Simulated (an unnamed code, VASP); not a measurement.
## CdIn2O4 in VASP and in the unnamed code

```
Cd In O
1.0
     0.00000    4.60036    4.60036
     4.60036    0.00000    4.60036
     4.60036    4.60036    0.00000
Cd In O
2 4 8
Direct
  0.00000 0.00000 0.00000
  0.25000 0.25000 0.25000
  0.62500 0.62500 0.62500
  0.12500 0.62500 0.62500
  0.62500 0.62500 0.12500
  0.62500 0.12500 0.62500
  0.86188 0.86188 0.86188
  0.83563 0.38812 0.38812
  0.86188 0.86188 0.41437
  0.38812 0.83563 0.38812
  0.41437 0.86188 0.86188
  0.38812 0.38812 0.38812
  0.86188 0.41437 0.86188
  0.38812 0.38812 0.83563
```

Alike in both runs: task single point; functional PBE; k mesh 6 × 6 × 6; occupations fermi-dirac, width 0.02 eV; no spin polarisation.

|  | VASP | unnamed code |
| --- | --- | --- |
| version | VASP 6.6.1 | unnamed code |
| potentials or method | VASP PAW PBE potentials, release 64 (Cd, In_d, O) | plane waves, PAW |
| plane-wave cutoff (eV) | 600 | 420 |
| valence electrons in the cell | 124 | 140 |

The unnamed code gave:

* gap on the k mesh at the Fermi level (eV): 1.07
* pressure (GPa): 5.4
* rms of the force components (eV/Å): 0.085

**Question.** Which values does VASP return?

**Answer.** gap on the k mesh at the Fermi level (eV): 1.06; pressure (GPa): 6.0; rms of the force components (eV/Å): 0.069.

Atom by atom the forces differ by 0.016 eV/Å (rms over components). With one functional, cell and mesh, what is left measures potentials, basis and numerics. VASP's potentials hold 124 valence electrons a cell and the unnamed code's 140, so a difference there can come from the potentials and not from the codes.

Cost of the runs:

|  | VASP | unnamed code |
| --- | --- | --- |
| wall time | not given | 1.7 s |
| run on | 1 core | 8 threads |
| processor | Intel Xeon Platinum 8259CL (Skylake/Cascade Lake) | AMD EPYC 9R45 (Zen 5) |
| launch command | `mpirun -np 1 vasp_std > vasp.out` | `dft run input.yaml --threads 8 --pin off --max-ram 20275MiB --backend cpu --events-out ev --progress --plain --runs-dir out` |

Each run was timed once on a shared host, so it is rough. A run may also have computed things that aren't shown. The unnamed code was a development build.
